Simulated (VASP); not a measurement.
# Fe (Im-3m) in VASP: further runs

The runs below take Fe through single point, with r2SCAN.

Everything below comes from runs of VASP 6.6.1. Logs are shortened: lines on timing, memory, paths and dates and some standing lists are left out, and cuts for length are marked.

**1. The cell of the first run**

The structure is cubic, space group Im-3m (No. 229). The conventional cell has a = 2.616 Å, b = 2.616 Å, c = 2.616 Å, α = 90.00°, β = 90.00°, γ = 90.00°. Within 3.0 Å of Fe (site symmetry m-3m) lie 14 Fe at 2.27 to 2.62 Å.

**2. Single point, r2SCAN (volume scaled by 0.88)**

POSCAR reads:

```
Fe
1.0
   -1.3080728003      1.3080728003      1.3080728003
    1.3080728003     -1.3080728003      1.3080728003
    1.3080728003      1.3080728003     -1.3080728003
Fe
1
Direct
    0.0000000000      0.0000000000      0.0000000000
```

INCAR.step1 reads:

```
PREC     = Accurate       # precision mode
ENCUT    = 660            # plane-wave cutoff, eV
ISMEAR   = -1             # smearing method
SIGMA    = 0.1            # smearing width, eV
LREAL    = False          # projectors in reciprocal space
LASPH    = True           # aspherical terms in the spheres
NELM     = 120            # most SCF steps
NBANDS   = 10             # bands
GGA      = PE             # functional
ALGO     = Normal         # electronic algorithm
EDIFF    = 1E-5           # SCF threshold, eV
LWAVE    = True           # write WAVECAR
LCHARG   = False          # write CHGCAR
GGA_COMPAT= False
```

INCAR.step2 reads:

```
PREC     = Accurate       # precision mode
ENCUT    = 660            # plane-wave cutoff, eV
EDIFF    = 1E-6           # SCF threshold, eV
ISMEAR   = -1             # smearing method
SIGMA    = 0.1            # smearing width, eV
LREAL    = False          # projectors in reciprocal space
LASPH    = True           # aspherical terms in the spheres
NELM     = 120            # most SCF steps
ALGO     = Normal         # electronic algorithm
ISIF     = 2              # what is computed and relaxed
LWAVE    = False          # write WAVECAR
LCHARG   = True           # write CHGCAR
METAGGA  = R2SCAN         # meta-GGA
LMIXTAU  = True         
LELF     = True           # ELF
LVHAR    = True         
NBANDS   = 10             # bands
ISTART   = 1            
GGA_COMPAT= False
```

KPOINTS reads:

```
Automatic mesh
0
Gamma
  26 26 26
```

Potentials or basis: VASP PAW PBE potentials, release 64 (Fe).

Command:

```sh
> cat potpaw_PBE.64/Fe/POTCAR > POTCAR
> cp INCAR.step1 INCAR
> mpirun -np 1 vasp_std > vasp.out
> cp INCAR.step2 INCAR
> mpirun -np 1 vasp_std > vasp.out
```

OUTCAR:

```text
PREC = Accurate
   ENCUT = 660
   EDIFF = 1E-6
   ISMEAR = -1
   LREAL = False
   LASPH = True
   NELM = 120
   ISIF = 2
   METAGGA = R2SCAN
   ISTART = 1

 ion  position               nearest neighbor table
   1  0.000  0.000  0.000-

  LATTYP: Found a body centered cubic cell.
 ALAT       =     2.6161456006

  Lattice vectors:

 A1 = (  -1.3080728003,   1.3080728003,   1.3080728003)
 A2 = (   1.3080728003,  -1.3080728003,   1.3080728003)
 A3 = (   1.3080728003,   1.3080728003,  -1.3080728003)

Analysis of symmetry for initial positions (statically):
=====================================================================
 Subroutine PRICEL returns:
 Original cell was already a primitive cell.

 Routine SETGRP: Setting up the symmetry group for a
 body centered cubic supercell.

 Subroutine GETGRP returns: Found 48 space group operations
 (whereof 48 operations were pure point group operations)
 out of a pool of 48 trial point group operations.

The static configuration has the point symmetry O_h .

Analysis of symmetry for dynamics (positions and initial velocities):
=====================================================================
 Subroutine PRICEL returns:
 Original cell was already a primitive cell.

 Routine SETGRP: Setting up the symmetry group for a
 body centered cubic supercell.

 Subroutine GETGRP returns: Found 48 space group operations
 (whereof 48 operations were pure point group operations)
 out of a pool of 48 trial point group operations.

The dynamic configuration has the point symmetry O_h .

 Subroutine INISYM returns: Found 48 space group operations
 (whereof 48 operations are pure point group operations),
 and found     1 'primitive' translations

----------------------------------------------------------------------------------------

                                     Primitive cell

  volume of cell :       8.9527

  direct lattice vectors                    reciprocal lattice vectors
    -1.308072800  1.308072800  1.308072800     0.000000000  0.382241722  0.382241722
     1.308072800 -1.308072800  1.308072800     0.382241722  0.000000000  0.382241722
     1.308072800  1.308072800 -1.308072800     0.382241722  0.382241722  0.000000000

  length of vectors
     2.265648550  2.265648550  2.265648550     0.540571428  0.540571428  0.540571428

  position of ions in fractional coordinates (direct lattice)
     0.000000000  0.000000000  0.000000000

  ion indices of the primitive-cell ions
   primitive index   ion index
                 1           1

----------------------------------------------------------------------------------------

 KPOINTS: Automatic mesh

Automatic generation of k-mesh.
 Grid dimensions read from file:
 generate k-points for:   26   26   26

 Generating k-lattice:

  Cartesian coordinates                     Fractional coordinates (reciprocal lattice)
     0.000000000  0.014701605  0.014701605     0.038461538  0.000000000  0.000000000
     0.014701605  0.000000000  0.014701605     0.000000000  0.038461538  0.000000000
     0.014701605  0.014701605  0.000000000     0.000000000  0.000000000  0.038461538

  Length of vectors
     0.020791209  0.020791209  0.020791209

  Shift w.r.t. Gamma in fractional coordinates (k-lattice)
     0.000000000  0.000000000  0.000000000

 Subroutine IBZKPT returns following result:
 ===========================================

 Found    511 irreducible k-points:

 Following reciprocal coordinates:
            Coordinates               Weight
  0.000000  0.000000  0.000000      1.000000
  0.038462  0.000000  0.000000     12.000000
  0.076923  0.000000  0.000000     12.000000
  0.115385  0.000000  0.000000     12.000000
  0.153846  0.000000  0.000000     12.000000
  0.192308  0.000000  0.000000     12.000000
[... 16 lines left out ...]
  0.346154  0.038462  0.000000     48.000000
  0.384615  0.038462  0.000000     48.000000
 [... further k-points ...]
   k-points           NKPTS =    511   k-points in BZ     NKDIM =    511   number of bands    NBANDS=     10
   number of dos      NEDOS =    301   number of ions     NIONS =      1
   total plane-waves  NPLWV =   8000
   dimension x,y,z NGX =    20 NGY =   20 NGZ =   20
   dimension x,y,z NGXF=    40 NGYF=   40 NGZF=   40
   ions per type =               1
   NGX,Y,Z   is equivalent  to a cutoff of  14.68, 14.68, 14.68 a.u.
   NGXF,Y,Z  is equivalent  to a cutoff of  29.35, 29.35, 29.35 a.u.
 SYSTEM =  unknown system
   PREC   = accura    normal or accurate (medium, high low for compatibility)
   ISTART =      1    job   : 0-new  1-cont  2-samecut
   ICHARG =      0    charge: 1-file 2-atom 10-const
   ISPIN  =      1    spin polarized calculation?
   LNONCOLLINEAR =      F non collinear calculations
   LSORBIT =      F    spin-orbit coupling
   LASPH  =      T    aspherical Exc in radial PAW
   ENCUT  =  660.0 eV  48.51 Ry    6.96 a.u.   4.75  4.75  4.75*2*pi/ulx,y,z
   NELM   =    120;   NELMIN=  2; NELMDL=  0     # of ELM steps
   EDIFF  = 0.1E-05   stopping-criterion for ELM
   LREAL  =      F    real-space projection
   EDIFFG = 0.1E-04   stopping-criterion for IOM
   NSW    =      0    number of steps for IOM
   IBRION =     -1    ionic relax: 0-MD 1-quasi-New 2-CG
   NFREE  =      0    steps in history (QN), initial steepest desc. (CG)
   ISIF   =      2    stress and relaxation
   ISYM   =      2    0-nonsym 1-usesym 2-fastsym
   POTIM  = 0.5000    time-step for ionic-motion
   TEBEG  =    0.0;   TEEND  =   0.0 temperature during run
   PSTRESS=    0.0 pullay stress
   NELECT =       8.0000    total number of electrons
   NUPDOWN=      -1.0000    fix difference up-down
   EMIN   =  10.00;   EMAX   =-10.00  energy-range for DOS
   EFERMI =   0.00;   METHOD = LEGACY
   ISMEAR =    -1;   SIGMA  =   0.10  broadening in eV -4-tet -1-fermi 0-gaus
   EFERMI_NEDOS =   21; number of points for ismear=-14 and -15
   IALGO  =     38    algorithm
   IMIX   =      4    mixing-type and parameters
     AMIX     =   0.40;   BMIX     =  1.00
     AMIX_MAG =   1.60;   BMIX_MAG =  1.00
  volume/ion in A,a.u.               =       8.95        60.42
  Fermi-wavevector in a.u.,A,eV,Ry     =   1.576835  2.979786 33.829642  2.486409
  Thomas-Fermi vector in A             =   2.677608
   LORBIT       =      0    0 simple, 1 ext, 2 COOP (PROOUT), +10 PAW based schemes
   METAGGA = R2SCAN    functional components
   LHFCALC =     F    Hartree Fock is set to
   AEXX    =    0.0000 exact exchange contribution
   IVDW    =     0    specifies the selected vdW correction
   LEPSILON=     F    determine dielectric tensor
   LRPA    =     F    only Hartree local field effects (RPA)
 non-spin polarized calculation
  energy-cutoff  :      660.00
  volume of cell :        8.95
 maximum number of plane-waves:       370
   NGX =  9   NGY =  9   NGZ =  9

 number of electron       7.9999996 magnetization

 Free energy of the ion-electron system (eV)
  ---------------------------------------------------
  ext. energy  EPLUGINS =         0.00000000
  ---------------------------------------------------
  free energy    TOTEN  =       -13.16961454 eV

  energy without entropy =      -13.09169475  energy(sigma->0) =      -13.13065465

 E-fermi :   8.5449     XC(G=0): -15.9274

 val. band max:        8.5387187975   @ k =   0.3462   0.1923   0.0385
 cond. band min:       8.5458137326   @ k =  -0.4231  -0.4615   0.2308
 fundamental gap:      0.0070949351
 Fermi energy:         8.5448515197

 k-point     1 :       0.0000    0.0000    0.0000
  band No.  band energies     occupation
      1      -1.8506      2.00000
      2       6.1518      2.00000
      3       6.1518      2.00000
      4       6.1518      2.00000
      5       8.5146      1.15022
      6       8.5146      1.15022
      7      37.0515      0.00000
      8      37.0515      0.00000
      9      37.0515      0.00000
     10      44.1670      0.00000

 k-point     2 :       0.0385    0.0000    0.0000
  band No.  band energies     occupation
      1      -1.7724      2.00000
      2       6.1245      2.00000
      3       6.1487      2.00000
      4       6.2014      2.00000
      5       8.4842      1.29436
      6       8.5168      1.13934
      7      36.6607      0.00000
      8      36.9816      0.00000
      9      37.0480      0.00000
     10      43.9956      0.00000

 k-point     3 :       0.0769    0.0000    0.0000
  band No.  band energies     occupation
      1      -1.5408      2.00000
      2       6.0443      2.00000
      3       6.1358      2.00000
      4       6.3482      2.00000
      5       8.4018      1.61403
      6       8.5236      1.10582
      7      35.6475      0.00000
      8      36.7429      0.00000
      9      37.0381      0.00000
     10      43.6761      0.00000

 k-point     4 :       0.1154    0.0000    0.0000
  band No.  band energies     occupation
      1      -1.1647      2.00000
      2       5.9175      2.00000
      3       6.1041      2.00000
      4       6.5872      2.00000
      5       8.2927      1.85129
      6       8.5360      1.04419
      7      34.2566      0.00000
      8      36.2817      0.00000
      9      37.0235      0.00000
     10      43.5268      0.00000
[... 222 lines left out ...]
 k-point    22 :       0.3077    0.0385    0.0000
  band No.  band energies     occupation
      1       2.0022      2.00000
      2       4.8731      2.00000
      3       6.2567      2.00000
      4       8.2568      1.89375
      5       8.7652      0.19893
      6       9.0537      0.01227
      7      24.3700      0.00000
      8      31.3874      0.00000
      9      36.1329      0.00000
     10      37.6221      0.00000

 k-point    23 :       0.3462    0.0385    0.0000
  band No.  band energies     occupation
      1       2.2333      2.00000
      2       4.7142      2.00000
      3       6.8113      2.00000
      4       8.3541      1.74153
      5       8.8282      0.11111
      6       9.5224      0.00011
      7      22.6440      0.00000
      8      30.7330      0.00000
      9      35.3647      0.00000
     10      37.4403      0.00000

 k-point    24 :       0.3846    0.0385    0.0000
  band No.  band energies     occupation
      1       2.3142      2.00000
      2       4.5884      2.00000
      3       7.4738      1.99996
      4       8.4403      1.47985
      5       8.9123      0.04945
      6       9.9384      0.00000
      7      21.1152      0.00000
      8      30.2192      0.00000
      9      34.6896      0.00000
     10      37.3598      0.00000

 [... further k-points ...]

------------------------ aborting loop because EDIFF is reached ----------------------------------------

  FORCE on cell =-STRESS in cart. coord.  units (eV):
  Direction    XX          YY          ZZ          XY          YZ          ZX
  --------------------------------------------------------------------------------------
  -------------------------------------------------------------------------------------
  Total        2.8663064      2.8663064      2.8663064      0.0000000      0.0000000      0.0000000
  in kB      512.9528690    512.9528690    512.9528690      0.0000000      0.0000000      0.0000000
  external PRESSURE =     512.9528690 kB  Pullay stress =       0.0000000 kB

 VOLUME and BASIS-vectors are now :
 -----------------------------------------------------------------------------
  energy-cutoff  :      660.00
  volume of cell :        8.95
      direct lattice vectors                 reciprocal lattice vectors
    -1.308072800  1.308072800  1.308072800     0.000000000  0.382241722  0.382241722
     1.308072800 -1.308072800  1.308072800     0.382241722  0.000000000  0.382241722
     1.308072800  1.308072800 -1.308072800     0.382241722  0.382241722  0.000000000

 POSITION                                       TOTAL-FORCE (eV/Angst)
 -----------------------------------------------------------------------------------
      0.00000      0.00000      0.00000        -0.000000     -0.000000      0.000000
 -----------------------------------------------------------------------------------
    total drift:                                0.000000     -0.000000      0.000000

  FREE ENERGIE OF THE ION-ELECTRON SYSTEM (eV)
  ---------------------------------------------------
  free  energy   TOTEN  =       -13.1696145439 eV

  energy  without entropy=      -13.0916947511  energy(sigma->0) =      -13.13065465
```

Run time: 2.9 min. Hardware: 1 thread of Intel Xeon 6975P-C, shared host; peak memory 0.19 GiB.

What came out:

| Quantity | Value |
| --- | --- |
| Free energy | -13.1696 eV |
| Pressure | 51.3 GPa |
| Band gap on the k mesh | zero (band 4 reaches 9.80 eV, above the bottom of band 5 at 7.11 eV) |

Levels at points of the mesh, in eV from the Fermi level:
| k point | band 2 | band 3 | band 4 | band 5 | band 6 | band 7 |
| --- | --- | --- | --- | --- | --- | --- |
| (0.00, 0.00, 0.00) | -2.39 | -2.39 | -2.39 | -0.03 | -0.03 | 28.51 |
| (0.50, 0.00, 0.00) | -4.10 | -0.06 | 0.33 | 0.43 | 1.67 | 10.60 |
| (0.50, 0.50, 0.50) | -6.12 | 1.25 | 1.25 | 1.25 | 12.46 | 12.46 |

Caveat: the PAW data sets were made with another functional, which shifts forces and pressure a little; the run has no spin polarisation.

(Continued in part 2 of 2.)
